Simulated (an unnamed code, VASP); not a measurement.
Given: the input of a run of VASP 6.6.1 on MoS2.

Contents of INCAR:

```
  ALGO = Normal
  EDIFF = 1E-6
  EDIFFG = -0.01
  ENCUT = 600
  GGA = PE
  IBRION = 2
  ISIF = 3
  ISMEAR = -1
  LASPH = T
  LCHARG = F
  LREAL = F
  LWAVE = F
  NELM = 80
  NSW = 80
  PREC = Accurate
  SIGMA = 0.05
```

File KPOINTS:

```
k-points
0
Gamma
  8 8 2
```

File POSCAR:

```
MoS2
1.0
    3.1690000000      0.0000000000      0.0000000000
   -1.5845000000      2.7444345046      0.0000000000
    0.0000000000      0.0000000000     12.3240000000
Mo S
2 4
Direct
    0.6666666667      0.3333333333      0.7500000000
    0.3333333333      0.6666666667      0.2500000000
    0.6666666667      0.3333333333      0.3770000000
    0.3333333333      0.6666666667      0.8770000000
    0.6666666667      0.3333333333      0.1230000000
    0.3333333333      0.6666666667      0.6230000000
```

Potentials or basis: VASP PAW PBE potentials, release 64 (Mo_sv, S).

The run is started by

```sh
$ cat potpaw_PBE.64/Mo_sv/POTCAR potpaw_PBE.64/S/POTCAR > POTCAR
$ mpirun -np 1 vasp_std > vasp.out
```

Translate it to the unnamed code. Potentials there: all-electron LAPW, scalar-relativistic.

As run (the cutoff follows the program's own potentials):

File input.yaml:

```yaml
crystal:
  lattice:
    - [3.169, 0.0, 0.0]
    - [-1.5845, 2.7444345046, 0.0]
    - [0.0, 0.0, 12.324]
  atoms:
    - { symbol: Mo, position: [0.6666666667, 0.3333333333, 0.75] }
    - { symbol: Mo, position: [0.3333333333, 0.6666666667, 0.25] }
    - { symbol: S, position: [0.6666666667, 0.3333333333, 0.377] }
    - { symbol: S, position: [0.3333333333, 0.6666666667, 0.877] }
    - { symbol: S, position: [0.6666666667, 0.3333333333, 0.123] }
    - { symbol: S, position: [0.3333333333, 0.6666666667, 0.623] }
kpoints:
  mp_grid: { grid: [8, 8, 2] }
scf:
  occupations: { method: fermi_dirac, width: 0.05 }
hamiltonian:
  xc: pbe
  pseudopotentials: { kind: all_electron, lapw: { basis_error: 0.002 } }
output:
  forces: true
  stress: true
relax:
  f_tol: 0.01
  max_steps: 60
  cell: {}
```

Potentials or basis: all-electron LAPW, scalar-relativistic.

Launch:

```console
$ dft run input.yaml --threads 4 --pin off --max-ram 12288MiB --backend cpu --events-out ev --progress --plain --runs-dir out
```

Both were run:

|  | VASP | unnamed code | unnamed code less VASP |
| --- | --- | --- | --- |
| gap on the k mesh at the Fermi level, each at its own relaxed structure (eV) | 1.57 | 1.61 | +0.040 |
| relaxed volume (Å³/atom) | 20.89 | 21.50 | +0.612 |
| relaxed length of the cell vector where the two differ most in proportion (Å) | 14.268 | 14.679 | +0.4106 |

The unnamed code ran all-electron here, and VASP with PAW potentials.

Noted on VASP's run: the volume moved by over 15 %. Noted on the unnamed code's run: the volume moved by over 15 %.

How long it took:

- unnamed code: 179 s of wall time on 4 threads of an Intel Xeon at 2.5 GHz (Skylake/Cascade Lake), started by `dft run input.yaml --threads 4 --pin off --max-ram 12288MiB --backend cpu --events-out ev --progress --plain --runs-dir out`.

Each run was timed once on a shared host, so it is rough. The unnamed code's time covers its whole relaxation, of 11 steps. The unnamed code was a development build. These times show the scale of the cost.
